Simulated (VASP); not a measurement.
# InAs in VASP: a series of runs, part 2 of 3

VASP 6.6.1.

**3. Single point, PBE+D3(BJ) (layers slid over each other)**

INCAR

```
SYSTEM = InAs
PREC = Accurate
ENCUT = 400
EDIFF = 1E-6
ISMEAR = 0
SIGMA = 0.05
LREAL = .False.
LASPH = .True.
NELM = 120
ALGO = Normal
ISIF = 2
LWAVE = .False.
LCHARG = .False.
LDIPOL = .True.
IDIPOL = 3
DIPOL = 0.5 0.5 0.387
GGA = PE
IVDW = 12
NBANDS = 26
GGA_COMPAT = .False.
NELMDL = -8
```

KPOINTS

```
Automatic mesh
0
Gamma
  6 6 1
  0 0 0
```

POSCAR

```
InAs
1.0
    4.3353547912      0.0000000000      0.0000000000
   -2.1676773956      3.7545273836      0.0000000000
    0.0000000000      0.0000000000     18.8390652132
In As
2 2
Direct
    0.3333333333      0.6666666667      0.2744049425
    1.5555555556     -0.5555555556      0.5350087756
    0.6666666667      0.3333333333      0.2388653550
    1.2222222222     -0.2222222222      0.4994691881
```

Potentials or basis: VASP PAW PBE potentials, release 64 (In_d, As).

Launch:

```sh
> cat potpaw_PBE.64/In_d/POTCAR potpaw_PBE.64/As/POTCAR > POTCAR
> mpirun -np 1 vasp_std > vasp.out
```

OUTCAR:

```text
SYSTEM = InAs
   PREC = Accurate
   ENCUT = 400
   EDIFF = 1E-6
   ISMEAR = 0
   LREAL = .False.
   LASPH = .True.
   NELM = 120
   ISIF = 2
   GGA = PE
   IVDW = 12
   NELMDL = -8
 IVDW          = 12

 ion  position               nearest neighbor table
   1  0.333  0.667  0.274-   3 2.59   3 2.59   3 2.59
   2  0.556  0.444  0.535-   4 2.59   4 2.59   4 2.59
   3  0.667  0.333  0.239-   1 2.59   1 2.59   1 2.59
   4  0.222  0.778  0.499-   2 2.59   2 2.59   2 2.59

  LATTYP: Found a hexagonal cell.
 ALAT       =     4.3353547912
 C/A-ratio  =     4.3454494777

  Lattice vectors:

 A1 = (   4.3353547912,   0.0000000000,   0.0000000000)
 A2 = (  -2.1676773956,   3.7545273836,   0.0000000000)
 A3 = (   0.0000000000,   0.0000000000,  18.8390652132)

Analysis of symmetry for initial positions (statically):
=====================================================================
 Subroutine PRICEL returns:
 Original cell was already a primitive cell.

 Routine SETGRP: Setting up the symmetry group for a
 hexagonal supercell.

 Subroutine GETGRP returns: Found  2 space group operations
 (whereof  2 operations were pure point group operations)
 out of a pool of 24 trial point group operations.

The static configuration has the point symmetry C_1h.

Analysis of symmetry for dynamics (positions and initial velocities):
=====================================================================
 Subroutine PRICEL returns:
 Original cell was already a primitive cell.

 Routine SETGRP: Setting up the symmetry group for a
 hexagonal supercell.

 Subroutine GETGRP returns: Found  2 space group operations
 (whereof  2 operations were pure point group operations)
 out of a pool of 24 trial point group operations.

The dynamic configuration has the point symmetry C_1h.

 Subroutine INISYM returns: Found  2 space group operations
 (whereof  2 operations are pure point group operations),
 and found     1 'primitive' translations

----------------------------------------------------------------------------------------

                                     Primitive cell

  volume of cell :     306.6474

  direct lattice vectors                    reciprocal lattice vectors
     4.335354791  0.000000000  0.000000000     0.230661629  0.133172554  0.000000000
    -2.167677396  3.754527384  0.000000000     0.000000000  0.266345108  0.000000000
     0.000000000  0.000000000 18.839065213     0.000000000  0.000000000  0.053081190

  length of vectors
     4.335354791  4.335354791 18.839065213     0.266345108  0.266345108  0.053081190

  position of ions in fractional coordinates (direct lattice)
     0.333333333  0.666666667  0.274404942
     0.555555556  0.444444444  0.535008776
     0.666666667  0.333333333  0.238865355
     0.222222222  0.777777778  0.499469188

  ion indices of the primitive-cell ions
   primitive index   ion index
                 1           1
                 2           2
                 3           3
                 4           4

----------------------------------------------------------------------------------------

 KPOINTS: Automatic mesh

Automatic generation of k-mesh.
 Grid dimensions read from file:
[... 28 lines left out ...]
  0.500000  0.500000  0.000000      1.000000
  0.166667  0.166667  0.000000      2.000000
 -0.166667  0.333333  0.000000      4.000000
  0.333333  0.166667  0.000000      4.000000
 -0.166667  0.500000  0.000000      4.000000
  0.500000  0.333333  0.000000      4.000000
  0.333333  0.333333  0.000000      2.000000
   k-points           NKPTS =     13   k-points in BZ     NKDIM =     13   number of bands    NBANDS=     26
   number of dos      NEDOS =    301   number of ions     NIONS =      4
   total plane-waves  NPLWV =  98784
   dimension x,y,z NGX =    28 NGY =   28 NGZ =  126
   dimension x,y,z NGXF=    56 NGYF=   56 NGZF=  252
   ions per type =               2   2
   NGX,Y,Z   is equivalent  to a cutoff of  10.74, 10.74, 11.12 a.u.
   NGXF,Y,Z  is equivalent  to a cutoff of  21.47, 21.47, 22.24 a.u.
 SYSTEM =  InAs
   PREC   = accura    normal or accurate (medium, high low for compatibility)
   ISTART =      0    job   : 0-new  1-cont  2-samecut
   ICHARG =      2    charge: 1-file 2-atom 10-const
   ISPIN  =      1    spin polarized calculation?
   LNONCOLLINEAR =      F non collinear calculations
   LSORBIT =      F    spin-orbit coupling
   LASPH  =      T    aspherical Exc in radial PAW
   ENCUT  =  400.0 eV  29.40 Ry    5.42 a.u.   7.07  7.07 30.72*2*pi/ulx,y,z
   NELM   =    120;   NELMIN=  2; NELMDL= -8     # of ELM steps
   EDIFF  = 0.1E-05   stopping-criterion for ELM
   LREAL  =      F    real-space projection
   EDIFFG = 0.1E-04   stopping-criterion for IOM
   NSW    =      0    number of steps for IOM
   IBRION =     -1    ionic relax: 0-MD 1-quasi-New 2-CG
   NFREE  =      0    steps in history (QN), initial steepest desc. (CG)
   ISIF   =      2    stress and relaxation
   ISYM   =      2    0-nonsym 1-usesym 2-fastsym
   POTIM  = 0.5000    time-step for ionic-motion
   TEBEG  =    0.0;   TEEND  =   0.0 temperature during run
   PSTRESS=    0.0 pullay stress
   NELECT =      36.0000    total number of electrons
   NUPDOWN=      -1.0000    fix difference up-down
   EMIN   =  10.00;   EMAX   =-10.00  energy-range for DOS
   EFERMI =   0.00;   METHOD = LEGACY
   ISMEAR =     0;   SIGMA  =   0.05  broadening in eV -4-tet -1-fermi 0-gaus
   EFERMI_NEDOS =   21; number of points for ismear=-14 and -15
   IALGO  =     38    algorithm
   IMIX   =      4    mixing-type and parameters
     AMIX     =   0.40;   BMIX     =  1.00
     AMIX_MAG =   1.60;   BMIX_MAG =  1.00
  volume/ion in A,a.u.               =      76.66       517.34
  Fermi-wavevector in a.u.,A,eV,Ry     =   0.801609  1.514821  8.742790  0.642577
  Thomas-Fermi vector in A             =   1.909129
   LORBIT       =      0    0 simple, 1 ext, 2 COOP (PROOUT), +10 PAW based schemes
   GGA     = PE    functional components
   LHFCALC =     F    Hartree Fock is set to
   AEXX    =    0.0000 exact exchange contribution
   IVDW    =    12    specifies the selected vdW correction
   LEPSILON=     F    determine dielectric tensor
   LRPA    =     F    only Hartree local field effects (RPA)
 non-spin polarized calculation
 Gauss-broadening in eV      SIGMA  =   0.05
  energy-cutoff  :      400.00
  volume of cell :      306.65
 maximum number of plane-waves:      5613
   NGX = 15   NGY = 15   NGZ = 61

 number of electron      36.0000003 magnetization

 dipolmoment           0.000000      0.000000     -0.162219 electrons x Angstroem

 Free energy of the ion-electron system (eV)
  ---------------------------------------------------
  ext. energy  EPLUGINS =         0.00000000
  ---------------------------------------------------
  free energy    TOTEN  =       -13.84852506 eV

  energy without entropy =      -13.84708030  energy(sigma->0) =      -13.84780268

 E-fermi :  -1.2982     XC(G=0):  -4.2260

 val. band max:       -1.3395649608   @ k =   0.0000   0.0000   0.0000
 cond. band min:      -1.2735608961   @ k =   0.0000   0.0000   0.0000
 fundamental gap:      0.0660040647
 Fermi energy:        -1.2982352205

 k-point     1 :       0.0000    0.0000    0.0000
  band No.  band energies     occupation
      1     -16.2421      2.00000
      2     -16.1282      2.00000
      3     -16.1279      2.00000
      4     -16.0426      2.00000
      5     -16.0418      2.00000
      6     -15.4254      2.00000
[... 366 lines left out ...]
     25       4.4155      0.00000
     26       4.7783      0.00000

------------------------ aborting loop because EDIFF is reached ----------------------------------------

 vacuum level on the upper side and lower side of the slab       (xc-potential included)        -0.883         0.809

 Edisp (eV)   -0.67857

 E8    (eV) :    -0.3212

  FORCE on cell =-STRESS in cart. coord.  units (eV):
  Direction    XX          YY          ZZ          XY          YZ          ZX
  --------------------------------------------------------------------------------------
  -------------------------------------------------------------------------------------
  Total       0.00660     0.04833    -0.71728     0.03615    -0.03774     0.06537
  in kB       0.03446     0.25253    -3.74768     0.18885    -0.19718     0.34153
  external pressure =       -1.15 kB  Pullay stress =        0.00 kB

 VOLUME and BASIS-vectors are now :
 -----------------------------------------------------------------------------
  energy-cutoff  :      400.00
  volume of cell :      306.65
      direct lattice vectors                 reciprocal lattice vectors
     4.335354791  0.000000000  0.000000000     0.230661629  0.133172554  0.000000000
    -2.167677396  3.754527384  0.000000000     0.000000000  0.266345108  0.000000000
     0.000000000  0.000000000 18.839065213     0.000000000  0.000000000  0.053081190

 POSITION                                       TOTAL-FORCE (eV/Angst)
 -----------------------------------------------------------------------------------
     -0.00000      2.50302      5.16953        -0.015424      0.008905      0.169317
      1.44512      1.66868     10.07907         0.004511     -0.002604     -0.066797
      2.16768      1.25151      4.50000         0.000673     -0.000389     -0.019304
     -0.72256      2.92019      9.40953         0.010240     -0.005912     -0.083217
 -----------------------------------------------------------------------------------
    total drift:                               -0.000337      0.000194     -0.000409

  FREE ENERGIE OF THE ION-ELECTRON SYSTEM (eV)
  ---------------------------------------------------
  free  energy   TOTEN  =       -14.5270984674 eV

  energy  without entropy=      -14.5256537049  energy(sigma->0) =      -14.52637609

 vacuum level on the upper side and lower side of the slab         2.298         4.125
```

stdout:

```text
POSCAR found type information on POSCAR InAs
 POSCAR found :  2 types and       4 ions
 scaLAPACK will be used
 LDA part: xc-table for (Slater+PW92), standard interpolation
 POSCAR, INCAR and KPOINTS ok, starting setup
 FFT: planning ... GRIDC
 FFT: planning ... GRID_SOFT
 FFT: planning ... GRID
 WAVECAR not read
 entering main loop
```

Run time: 3.8 min. Hardware: 1 thread of Intel Xeon 8481C, shared host; peak memory 0.33 GiB.

What came out:

- Free energy: -14.5271 eV
- Largest force: 0.170 eV/Å
- Band gap on the k mesh: 0.07 eV
- Dispersion energy per atom: -0.170 eV

Forces on the atoms (eV/Å):
```
In  -0.015  0.009  0.169
In   0.005 -0.003 -0.067
As   0.001  0.000 -0.019
As   0.010 -0.006 -0.083
```

Caveat: the cell differs from its parent crystal (layers slid over each other); semilocal functionals underestimate gaps, and a narrow one can read as zero; spin-orbit coupling is left out, which moves the levels of the heavy elements.

**4. Single point, PBE+D3(BJ) (layers slid over each other)**

INCAR, as its differences from that of step 3:

```diff
@@ -12,8 +12,11 @@
 LWAVE = .False.
-LCHARG = .False.
+LCHARG = .True.
 LDIPOL = .True.
 IDIPOL = 3
-DIPOL = 0.5 0.5 0.387
+DIPOL = 0.5 0.5 0.366
 GGA = PE
 IVDW = 12
+LELF = .True.
+LVHAR = .True.
+LVACPOTAV = .True.
 NBANDS = 26
```

KPOINTS

```
regular mesh
0
Gamma
  6 6 1
  0 0 0
```

POSCAR

```
InAs
1.0
    4.3353547912      0.0000000000      0.0000000000
   -2.1676773956      3.7545273836      0.0000000000
    0.0000000000      0.0000000000     18.8390652132
In As
2 2
Direct
    0.3333333333      0.6666666667      0.2744049425
    1.4444444444     -0.4444444444      0.4925438236
    0.6666666667      0.3333333333      0.2388653550
    1.1111111111     -0.1111111111      0.4570042361
```

Launch:

```sh
> cat potpaw_PBE.64/In_d/POTCAR potpaw_PBE.64/As/POTCAR > POTCAR
> mpirun -np 1 vasp_std > vasp.out
```

It took 2.1 min on 1 thread of Intel Xeon 8481C, shared host; peak memory 0.34 GiB.

The run converged. Its results:

```yaml
Free_energy: -14.6401 eV
Largest_force: 0.208 eV/Å
Band_gap_on_the_k_mesh: 0.19 eV
Dispersion_energy_per_atom: -0.192 eV
```

Forces on the atoms (eV/Å):
```
In  -0.069  0.040  0.192
In   0.039 -0.022  0.020
As   0.031 -0.018 -0.021
As  -0.001  0.001 -0.191
```

Levels at points of the mesh, in eV from the valence-band top:
| k point | band 15 | band 16 | band 17 | band 18 | band 19 | band 20 | band 21 | band 22 |
| --- | --- | --- | --- | --- | --- | --- | --- | --- |
| (0.00, 0.00, 0.00) | -0.83 | -0.81 | -0.01 | 0.00 | 0.19 | 0.86 | 2.41 | 4.14 |
| (0.50, 0.00, 0.00) | -2.07 | -1.44 | -1.21 | -0.53 | 0.92 | 1.43 | 2.24 | 3.04 |
| (0.50, 0.50, 0.00) | -2.06 | -1.46 | -1.23 | -0.45 | 0.75 | 1.58 | 2.26 | 2.89 |

Caveat: the cell differs from its parent crystal (layers slid over each other); semilocal functionals underestimate gaps, and a narrow one can read as zero; spin-orbit coupling is left out, which moves the levels of the heavy elements.

**5. Single point, PBE+D3(BJ) (layers slid over each other)**

INCAR

```
SYSTEM = InAs
PREC = Accurate ; ENCUT = 400
EDIFF = 1E-6 ; ISMEAR = 0
SIGMA = 0.05 ; LREAL = .False.
LASPH = .True. ; NELM = 120
ALGO = Normal ; ISIF = 2
LWAVE = .False. ; LCHARG = .False.
LDIPOL = .True. ; IDIPOL = 3
DIPOL = 0.5 0.5 0.366 ; GGA = PE
IVDW = 12 ; NBANDS = 26
GGA_COMPAT = .False. ; NELMDL = -8
```

KPOINTS

```
Automatic mesh
0
Gamma
  6 6 1
  0 0 0
```

POSCAR

```
InAs
1.0
    4.3353547912      0.0000000000      0.0000000000
   -2.1676773956      3.7545273836      0.0000000000
    0.0000000000      0.0000000000     18.8390652132
In As
2 2
Direct
    0.3333333333      0.6666666667      0.2744049425
    1.5555555556     -0.5555555556      0.4925438236
    0.6666666667      0.3333333333      0.2388653550
    1.2222222222     -0.2222222222      0.4570042361
```

Launch:

```sh
> cat potpaw_PBE.64/In_d/POTCAR potpaw_PBE.64/As/POTCAR > POTCAR
> mpirun -np 1 vasp_std > vasp.out
```

Wall time 3.4 min (1 thread of Intel Xeon 8481C, shared host); peak memory 0.34 GiB.

Results (log left out):

| Property | Result |
| --- | --- |
| Free energy | -14.6857 eV |
| Largest force | 0.302 eV/Å |
| Band gap on the k mesh | 0.07 eV |
| Dispersion energy per atom | -0.192 eV |

Forces on the atoms (eV/Å):
```
In  -0.058  0.033  0.295
In   0.030 -0.017 -0.072
As   0.011 -0.006 -0.061
As   0.017 -0.010 -0.162
```

Levels at points of the mesh, in eV from the valence-band top:
```tsv
k point	band 14	band 15	band 16	band 17	band 18	band 19	band 20	band 21	band 22	band 23
(0.00, 0.00, 0.00)	-2.11	-1.02	-1.01	-0.02	0.00	0.07	0.84	2.16	3.93	3.94
(0.50, 0.00, 0.00)	-5.06	-2.26	-1.74	-1.24	-0.44	0.62	1.64	2.03	3.02	4.81
(0.50, 0.50, 0.00)	-5.02	-2.25	-1.79	-1.24	-0.29	0.42	1.72	2.13	2.86	4.75
```

Caveat: the cell differs from its parent crystal (layers slid over each other); semilocal functionals underestimate gaps, and a narrow one can read as zero; spin-orbit coupling is left out, which moves the levels of the heavy elements.

(Continued in part 3 of 3.)
